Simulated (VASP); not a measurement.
# Cd3TeO2 (R-3m) in VASP: a series of runs

The runs below take Cd3TeO2 through single point, with PBE.

All numbers are computed with VASP 6.6.1; they aren't measurements. Logs are shortened: lines on timing, memory, paths and dates and some standing lists are left out, and cuts for length are marked.

## Step 1: The cell of the first run

It takes space group R-3m (No. 166, trigonal). Conventional cell: a = 5.721 Å, b = 5.721 Å, c = 12.546 Å, α = 90.00°, β = 90.00°, γ = 120.00°. Within 3.5 Å of Cd (site symmetry 2/m) lie 2 Te at 2.66 Å and 4 Cd at 2.86 Å and 6 O at 3.05 to 3.29 Å. Te (site symmetry -3m) has 6 Cd at 2.66 Å and 6 O at 3.34 Å within 3.5 Å. Within 4.0 Å of O (site symmetry 3m) lie 9 Cd at 3.05 to 3.29 Å and 4 O at 3.23 to 3.44 Å and 3 Te at 3.34 Å.

The cell was generated, and may not be a known phase.

## Step 2: Single point, PBE

File INCAR:

```
ALGO = Normal
EDIFF = 1E-6
ENCUT = 520
GGA = PE
ISIF = 2
ISMEAR = 0
LASPH = True
LCHARG = False
LREAL = False
LWAVE = False
NBANDS = 36
NELM = 60
PREC = Accurate
SIGMA = 0.1
```

File KPOINTS:

```
k-points
0
Gamma
  6 6 6
```

File POSCAR:

```
Cd3TeO2
1.0
    2.8604374100      1.6514743100      4.1818449600
   -2.8604374100      1.6514743100      4.1818449600
    0.0000000000     -3.3029486100      4.1818449600
Cd Te O
3 1 2
Direct
    0.5000000000      0.0000000000      0.0000000000
    0.0000000000      0.5000000000      0.0000000000
    0.0000000000      0.0000000000      0.5000000000
    0.0000000000      0.0000000000      0.0000000000
    0.3711514800      0.3711514800      0.3711514800
    0.6288485200      0.6288485200      0.6288485200
```

Potentials or basis: VASP PAW PBE potentials, release 64 (Cd, Te, O).

Run with:

```console
> cat potpaw_PBE.64/Cd/POTCAR potpaw_PBE.64/Te/POTCAR potpaw_PBE.64/O/POTCAR > POTCAR
> mpirun -np 1 vasp_std > vasp.out
```

OUTCAR:

```text
EDIFF = 1E-6
   ENCUT = 520
   GGA = PE
   ISIF = 2
   ISMEAR = 0
   LASPH = True
   LREAL = False
   NELM = 60
   PREC = Accurate

 ion  position               nearest neighbor table
   1  0.500  0.000  0.000-   4 2.66   4 2.66   3 2.86   3 2.86   2 2.86   2 2.86
   2  0.000  0.500  0.000-   4 2.66   4 2.66   3 2.86   3 2.86   1 2.86   1 2.86
   3  0.000  0.000  0.500-   4 2.66   4 2.66   2 2.86   1 2.86   2 2.86   1 2.86
   4  0.000  0.000  0.000-   3 2.66   3 2.66   1 2.66   2 2.66   2 2.66   1 2.66
   5  0.371  0.371  0.371-
   6  0.629  0.629  0.629-

  LATTYP: Found a trigonal (rhomboedric) cell.
 ALAT       =     5.3289114125
 COS(alpha) =     0.4237407721

  Lattice vectors:

 A1 = (   2.8604374100,   1.6514743100,   4.1818449600)
 A2 = (  -2.8604374100,   1.6514743100,   4.1818449600)
 A3 = (   0.0000000000,  -3.3029486100,   4.1818449600)

Analysis of symmetry for initial positions (statically):
=====================================================================
 Subroutine PRICEL returns:
 Original cell was already a primitive cell.

 Routine SETGRP: Setting up the symmetry group for a
 trigonal (rhombohedral) supercell.

 Subroutine GETGRP returns: Found 12 space group operations
 (whereof 12 operations were pure point group operations)
 out of a pool of 12 trial point group operations.

The static configuration has the point symmetry D_3d.

Analysis of symmetry for dynamics (positions and initial velocities):
=====================================================================
 Subroutine PRICEL returns:
 Original cell was already a primitive cell.

 Routine SETGRP: Setting up the symmetry group for a
 trigonal (rhombohedral) supercell.

 Subroutine GETGRP returns: Found 12 space group operations
 (whereof 12 operations were pure point group operations)
 out of a pool of 12 trial point group operations.

The dynamic configuration has the point symmetry D_3d.

 Subroutine INISYM returns: Found 12 space group operations
 (whereof 12 operations are pure point group operations),
 and found     1 'primitive' translations

----------------------------------------------------------------------------------------

                                     Primitive cell

  volume of cell :     118.5287

  direct lattice vectors                    reciprocal lattice vectors
     2.860437410  1.651474310  4.181844960     0.174798441  0.100919927  0.079709634
    -2.860437410  1.651474310  4.181844960    -0.174798441  0.100919927  0.079709634
     0.000000000 -3.302948610  4.181844960     0.000000000 -0.201839854  0.079709635

  length of vectors
     5.328911413  5.328911413  5.328911408     0.217009107  0.217009107  0.217009107

  position of ions in fractional coordinates (direct lattice)
     0.500000000  0.000000000  0.000000000
     0.000000000  0.500000000  0.000000000
     0.000000000  0.000000000  0.500000000
     0.000000000  0.000000000  0.000000000
     0.371151480  0.371151480  0.371151480
     0.628848520  0.628848520  0.628848520

  ion indices of the primitive-cell ions
   primitive index   ion index
                 1           1
                 2           2
                 3           3
                 4           4
                 5           5
                 6           6

----------------------------------------------------------------------------------------

 KPOINTS: k-points

Automatic generation of k-mesh.
 Grid dimensions read from file:
 generate k-points for:    6    6    6

 Generating k-lattice:

  Cartesian coordinates                     Fractional coordinates (reciprocal lattice)
     0.029133074  0.016819988  0.013284939     0.166666667 -0.000000000 -0.000000000
    -0.029133074  0.016819988  0.013284939    -0.000000000  0.166666667 -0.000000000
     0.000000000 -0.033639976  0.013284939     0.000000000  0.000000000  0.166666667

  Length of vectors
     0.036168184  0.036168184  0.036168185

  Shift w.r.t. Gamma in fractional coordinates (k-lattice)
     0.000000000  0.000000000  0.000000000

 Subroutine IBZKPT returns following result:
 ===========================================

 Found     32 irreducible k-points:

 Following reciprocal coordinates:
            Coordinates               Weight
  0.000000  0.000000  0.000000      1.000000
  0.166667  0.000000  0.000000      6.000000
  0.333333 -0.000000  0.000000      6.000000
  0.500000  0.000000  0.000000      3.000000
  0.166667  0.166667  0.000000      6.000000
  0.333333  0.166667  0.000000     12.000000
[... 16 lines left out ...]
  0.500000  0.500000  0.166667      6.000000
 -0.333333  0.500000  0.166667     12.000000
 [... further k-points ...]
   k-points           NKPTS =     32   k-points in BZ     NKDIM =     32   number of bands    NBANDS=     36
   number of dos      NEDOS =    301   number of ions     NIONS =      6
   total plane-waves  NPLWV =  64000
   dimension x,y,z NGX =    40 NGY =   40 NGZ =   40
   dimension x,y,z NGXF=    80 NGYF=   80 NGZF=   80
   ions per type =               3   1   2
   NGX,Y,Z   is equivalent  to a cutoff of  12.48, 12.48, 12.48 a.u.
   NGXF,Y,Z  is equivalent  to a cutoff of  24.96, 24.96, 24.96 a.u.
 SYSTEM =  unknown system
   PREC   = accura    normal or accurate (medium, high low for compatibility)
   ISTART =      0    job   : 0-new  1-cont  2-samecut
   ICHARG =      2    charge: 1-file 2-atom 10-const
   ISPIN  =      1    spin polarized calculation?
   LNONCOLLINEAR =      F non collinear calculations
   LSORBIT =      F    spin-orbit coupling
   LASPH  =      T    aspherical Exc in radial PAW
   ENCUT  =  520.0 eV  38.22 Ry    6.18 a.u.   9.91  9.91  9.91*2*pi/ulx,y,z
   NELM   =     60;   NELMIN=  2; NELMDL= -5     # of ELM steps
   EDIFF  = 0.1E-05   stopping-criterion for ELM
   LREAL  =      F    real-space projection
   EDIFFG = 0.1E-04   stopping-criterion for IOM
   NSW    =      0    number of steps for IOM
   IBRION =     -1    ionic relax: 0-MD 1-quasi-New 2-CG
   NFREE  =      0    steps in history (QN), initial steepest desc. (CG)
   ISIF   =      2    stress and relaxation
   ISYM   =      2    0-nonsym 1-usesym 2-fastsym
   POTIM  = 0.5000    time-step for ionic-motion
   TEBEG  =    0.0;   TEEND  =   0.0 temperature during run
   PSTRESS=    0.0 pullay stress
   NELECT =      54.0000    total number of electrons
   NUPDOWN=      -1.0000    fix difference up-down
   EMIN   =  10.00;   EMAX   =-10.00  energy-range for DOS
   EFERMI =   0.00;   METHOD = LEGACY
   ISMEAR =     0;   SIGMA  =   0.10  broadening in eV -4-tet -1-fermi 0-gaus
   EFERMI_NEDOS =   21; number of points for ismear=-14 and -15
   IALGO  =     38    algorithm
   IMIX   =      4    mixing-type and parameters
     AMIX     =   0.40;   BMIX     =  1.00
     AMIX_MAG =   1.60;   BMIX_MAG =  1.00
  volume/ion in A,a.u.               =      19.75       133.31
  Fermi-wavevector in a.u.,A,eV,Ry     =   1.259694  2.380476 21.590106  1.586828
  Thomas-Fermi vector in A             =   2.393241
   LORBIT       =      0    0 simple, 1 ext, 2 COOP (PROOUT), +10 PAW based schemes
   GGA     = PE    functional components
   LHFCALC =     F    Hartree Fock is set to
   AEXX    =    0.0000 exact exchange contribution
   IVDW    =     0    specifies the selected vdW correction
   LEPSILON=     F    determine dielectric tensor
   LRPA    =     F    only Hartree local field effects (RPA)
 non-spin polarized calculation
 Gauss-broadening in eV      SIGMA  =   0.10
  energy-cutoff  :      520.00
  volume of cell :      118.53
 maximum number of plane-waves:      3232
   NGX = 19   NGY = 19   NGZ = 19

 number of electron      54.0000001 magnetization

 Free energy of the ion-electron system (eV)
  ---------------------------------------------------
  ext. energy  EPLUGINS =         0.00000000
  ---------------------------------------------------
  free energy    TOTEN  =       -10.65803225 eV

  energy without entropy =      -10.60892364  energy(sigma->0) =      -10.63347795

 E-fermi :   2.7165     XC(G=0): -10.2401

 val. band max:        2.7141459749   @ k =   0.3333   0.3333   0.0000
 cond. band min:       2.7168554997   @ k =  -0.1667   0.1667   0.1667
 fundamental gap:      0.0027095248
 Fermi energy:         2.7165050333

 k-point     1 :       0.0000    0.0000    0.0000
  band No.  band energies     occupation
      1     -12.8639      2.00000
      2     -12.4745      2.00000
      3     -10.9077      2.00000
      4      -7.7321      2.00000
      5      -7.2910      2.00000
      6      -7.2910      2.00000
[... 28 lines left out ...]
     35      11.6824      0.00000
     36      11.6824      0.00000

 k-point     2 :       0.1667    0.0000    0.0000
  band No.  band energies     occupation
      1     -12.8309      2.00000
      2     -12.4897      2.00000
      3     -10.8467      2.00000
      4      -7.6534      2.00000
      5      -7.2735      2.00000
      6      -7.1996      2.00000
[... 28 lines left out ...]
     35      11.3514      0.00000
     36      11.6092      0.00000

 k-point     3 :       0.3333   -0.0000    0.0000
  band No.  band energies     occupation
      1     -12.7565      2.00000
      2     -12.5286      2.00000
      3     -10.7056      2.00000
      4      -7.4793      2.00000
      5      -7.2224      2.00000
      6      -7.0129      2.00000
[... 28 lines left out ...]
     35      10.6172      0.00000
     36      10.6489      0.00000

 k-point     4 :       0.5000    0.0000    0.0000
  band No.  band energies     occupation
      1     -12.7091      2.00000
      2     -12.5584      2.00000
      3     -10.6225      2.00000
      4      -7.3999      2.00000
      5      -7.3118      2.00000
      6      -6.9548      2.00000
[... 28 lines left out ...]
     35       9.5626      0.00000
     36      10.2647      0.00000

 k-point     5 :       0.1667    0.1667    0.0000
  band No.  band energies     occupation
      1     -12.8198      2.00000
      2     -12.4968      2.00000
      3     -10.7776      2.00000
      4      -7.6681      2.00000
      5      -7.2807      2.00000
      6      -7.1960      2.00000
[... 655 lines left out ...]
 k-point    22 :      -0.1667    0.3333    0.1667
  band No.  band energies     occupation
      1     -12.7088      2.00000
      2     -12.5569      2.00000
      3     -10.5312      2.00000
      4      -7.5194      2.00000
      5      -7.1690      2.00000
      6      -7.1104      2.00000
[... 28 lines left out ...]
     35      10.4893      0.00000
     36      10.6932      0.00000

 k-point    23 :       0.5000    0.5000    0.1667
  band No.  band energies     occupation
      1     -12.6660      2.00000
      2     -12.5994      2.00000
      3     -10.0544      2.00000
      4      -8.1169      2.00000
      5      -7.2471      2.00000
      6      -7.1782      2.00000
[... 28 lines left out ...]
     35       8.9763      0.00000
     36      11.2439      0.00000

 k-point    24 :      -0.3333    0.5000    0.1667
  band No.  band energies     occupation
      1     -12.6390      2.00000
      2     -12.6174      2.00000
      3     -10.1878      2.00000
      4      -7.9690      2.00000
      5      -7.1873      2.00000
      6      -7.0674      2.00000
[... 28 lines left out ...]
     35       9.6348      0.00000
     36      10.6122      0.00000

 [... further k-points ...]
[... 5 lines left out ...]
  --------------------------------------------------------------------------------------
  -------------------------------------------------------------------------------------
  Total        5.9572663      5.9572663      5.4948650     -0.0000000      0.0000000      0.0000000
  in kB       80.5256331     80.5256329     74.2752568     -0.0000000      0.0000001      0.0000000
  external PRESSURE =      78.4421743 kB  Pullay stress =       0.0000000 kB

 VOLUME and BASIS-vectors are now :
 -----------------------------------------------------------------------------
  energy-cutoff  :      520.00
  volume of cell :      118.53
      direct lattice vectors                 reciprocal lattice vectors
     2.860437410  1.651474310  4.181844960     0.174798441  0.100919927  0.079709634
    -2.860437410  1.651474310  4.181844960    -0.174798441  0.100919927  0.079709634
     0.000000000 -3.302948610  4.181844960     0.000000000 -0.201839854  0.079709635

 POSITION                                       TOTAL-FORCE (eV/Angst)
 -----------------------------------------------------------------------------------
      1.43022      0.82574      2.09092        -0.000000      0.000000      0.000000
     -1.43022      0.82574      2.09092         0.000000      0.000000     -0.000000
      0.00000     -1.65147      2.09092         0.000000      0.000000      0.000000
      0.00000      0.00000      0.00000        -0.000000      0.000000      0.000000
      0.00000      0.00000      4.65629        -0.000000     -0.000000     -0.153233
      0.00000      0.00000      7.88924        -0.000000      0.000000      0.153233
 -----------------------------------------------------------------------------------
    total drift:                                0.000000      0.000000     -0.000000

  FREE ENERGIE OF THE ION-ELECTRON SYSTEM (eV)
  ---------------------------------------------------
  free  energy   TOTEN  =       -10.6580322509 eV

  energy  without entropy=      -10.6089236438  energy(sigma->0) =      -10.63347795
```

Run time: 83 s. Hardware: 1 thread of AMD EPYC 9R45 (Zen 5), shared host; peak memory 0.28 GiB.

Results:

| Quantity | Value |
| --- | --- |
| Free energy | -10.6580 eV |
| Pressure | 7.8 GPa |
| Largest force | 0.153 eV/Å |
| Band gap on the k mesh | zero (bands 27 and 28 overlap by 0.19 eV) |

Forces in eV/Å, atoms in the order of the input:
```
Cd   0.000  0.000  0.000
Cd   0.000  0.000  0.000
Cd   0.000  0.000  0.000
Te   0.000  0.000  0.000
O    0.000  0.000 -0.153
O    0.000  0.000  0.153
```

Stress tensor (GPa, compression positive):
```
8.05 0.00 0.00
0.00 8.05 0.00
0.00 0.00 7.43
```

Caveat: the cell stands under pressure; semilocal functionals underestimate gaps, and a narrow one can read as zero; spin-orbit coupling is left out, which moves the levels of the heavy elements.

## Step 3: Single point, PBE

This run uses another cell than the first one, of 30.93 Å³/atom.

File INCAR:

```
SYSTEM = Cd3TeO2
PREC = Accurate
ENCUT = 520
EDIFF = 1E-6
ISMEAR = 0
SIGMA = 0.02
LREAL = .FALSE.
LASPH = .TRUE.
NELM = 100
ALGO = Normal
ISIF = 2
LWAVE = .FALSE.
LCHARG = .FALSE.
GGA = PE
NBANDS = 36
```

File KPOINTS:

```
regular mesh
0
G
  6 6 6
  0 0 0
```

File POSCAR:

```
Cd3TeO2
1.0
    3.3312595360      1.9233035899      4.8281055518
   -3.3312595360      1.9233035899      4.8281055518
    0.0000000000     -3.8466071797      4.8281055518
Cd Te O
3 1 2
Direct
    0.5000000000      0.0000000000      0.0000000000
    0.0000000000      0.5000000000      0.0000000000
    0.0000000000      0.0000000000      0.5000000000
    0.0000000000      0.0000000000      0.0000000000
    0.2315582670      0.2315582670      0.2315582670
    0.7684417330      0.7684417330      0.7684417330
```

Potentials or basis: VASP PAW PBE potentials, release 64 (Cd, Te, O).

Run with:

```console
> cat potpaw_PBE.64/Cd/POTCAR potpaw_PBE.64/Te/POTCAR potpaw_PBE.64/O/POTCAR > POTCAR
> mpirun -np 1 vasp_std > vasp.out
```

Run time: 2.6 min. Hardware: 1 thread of AMD EPYC 9R45 (Zen 5), shared host; peak memory 0.4 GiB.

Results (log left out):

```
Free energy            : -17.9559 eV
Pressure               : 0.5 GPa
Largest force          : 0.165 eV/Å
Band gap on the k mesh : 0.45 eV (least direct gap 1.16 eV)
```

Forces in eV/Å, atoms in the order of the input:
```
Cd   0.000  0.000  0.000
Cd   0.000  0.000  0.000
Cd   0.000  0.000  0.000
Te   0.000  0.000  0.000
O    0.000  0.000  0.165
O    0.000  0.000 -0.165
```

Stress tensor (GPa, compression positive):
```
0.63 0.00 0.00
0.00 0.63 0.00
0.00 0.00 0.33
```

Levels at points of the mesh, in eV from the valence-band top:
| k point | band 25 | band 26 | band 27 | band 28 | band 29 | band 30 |
| --- | --- | --- | --- | --- | --- | --- |
| (0.00, 0.00, 0.00) | -1.32 | -1.32 | -0.70 | 0.45 | 3.37 | 3.37 |
| (0.50, 0.00, 0.00) | -1.11 | -0.81 | -0.24 | 1.41 | 3.00 | 3.02 |
| (0.50, 0.50, 0.00) | -1.24 | -0.15 | 0.00 | 1.87 | 2.72 | 3.48 |
| (0.50, 0.50, 0.50) | -0.14 | -0.01 | -0.01 | 2.71 | 2.71 | 2.90 |

Caveat: semilocal functionals underestimate gaps, and a narrow one can read as zero; spin-orbit coupling is left out, which moves the levels of the heavy elements. A k mesh can miss the band edges.

## Step 4: Single point, PBE

This run uses another cell than the first one, of 31.04 Å³/atom.

File INCAR:

```
PREC = Accurate
ENCUT = 520
EDIFF = 1E-7
ISMEAR = 0
SIGMA = 0.1
LREAL = False
LASPH = True
NELM = 80
ALGO = Normal
ISIF = 2
LWAVE = False
LCHARG = False
GGA = PE
NBANDS = 36
```

File KPOINTS:

```
Automatic mesh
0
Gamma
  6 6 6
```

File POSCAR:

```
Cd3TeO2
1.0
    3.3387619353      1.9276351040      4.8236805483
   -3.3387619353      1.9276351040      4.8236805483
    0.0000000000     -3.8552702023      4.8236805506
Cd Te O
3 1 2
Direct
    0.5000000000      0.0000000000      0.0000000000
    0.0000000000      0.5000000000      0.0000000000
    0.0000000000      0.0000000000      0.5000000000
    0.0000000000      0.0000000000      0.0000000000
    0.2310190364      0.2310190364      0.2310190364
    0.7689809636      0.7689809636      0.7689809636
```

Run with:

```console
> cat potpaw_PBE.64/Cd/POTCAR potpaw_PBE.64/Te/POTCAR potpaw_PBE.64/O/POTCAR > POTCAR
> mpirun -np 1 vasp_std > vasp.out
```

It took 2.7 min on 1 thread of AMD EPYC 9R45 (Zen 5), shared host; peak memory 0.4 GiB.

Results (log left out):

```yaml
Free_energy: -17.9559 eV
Pressure: 0.5 GPa
Largest_force: 0.187 eV/Å
Band_gap_on_the_k_mesh: 0.45 eV (least direct gap 1.12 eV)
```

Forces on the atoms (eV/Å):
```
Cd   0.000  0.000  0.000
Cd   0.000  0.000  0.000
Cd   0.000  0.000  0.000
Te   0.000  0.000  0.000
O    0.000  0.000  0.187
O    0.000  0.000 -0.187
```

Stress tensor (GPa, compression positive):
```
0.52 0.00 0.00
0.00 0.52 0.00
0.00 0.00 0.41
```

Levels at points of the mesh, in eV from the valence-band top:
| k point | band 24 | band 25 | band 26 | band 27 | band 28 | band 29 | band 30 | band 31 |
| --- | --- | --- | --- | --- | --- | --- | --- | --- |
| (0.00, 0.00, 0.00) | -2.06 | -1.32 | -1.32 | -0.67 | 0.45 | 3.38 | 3.38 | 3.85 |
| (0.50, 0.00, 0.00) | -1.87 | -1.11 | -0.80 | -0.23 | 1.41 | 3.01 | 3.03 | 4.22 |
| (0.50, 0.50, 0.00) | -1.97 | -1.24 | -0.13 | 0.00 | 1.88 | 2.71 | 3.47 | 4.40 |
| (0.50, 0.50, 0.50) | -2.17 | -0.13 | -0.01 | -0.01 | 2.72 | 2.72 | 2.90 | 4.05 |

Caveat: semilocal functionals underestimate gaps, and a narrow one can read as zero; spin-orbit coupling is left out, which moves the levels of the heavy elements. A k mesh can miss the band edges.

## Step 5: Overview

```tsv
cell	smearing	gap on the mesh (eV)	pressure (GPa)	largest force (eV/Å)
a = 5.329 Å, angles 64.9°, 6 atoms, atomic positions A	gaussian 0.1 eV	none	7.8	0.15
a = 6.173 Å, angles 65.3°, 6 atoms, atomic positions B	gaussian 0.02 eV	0.45	0.5	0.16
a = 6.175 Å, angles 65.5°, 6 atoms, atomic positions C	gaussian 0.1 eV	0.45	0.5	0.19
```

Alike in all rows: task single point; level PBE; potentials or basis VASP PAW PBE potentials, release 64 (Cd, Te, O); no spin polarisation; k mesh 6 × 6 × 6; cutoff (eV) 520.

Caveats: semilocal functionals underestimate gaps, and a narrow one can read as zero; spin-orbit coupling is left out, which moves the levels of the heavy elements; the cell stands under pressure (at least some runs).

Total energies depend on the potentials used, so only differences within one code and one set of settings carry meaning.
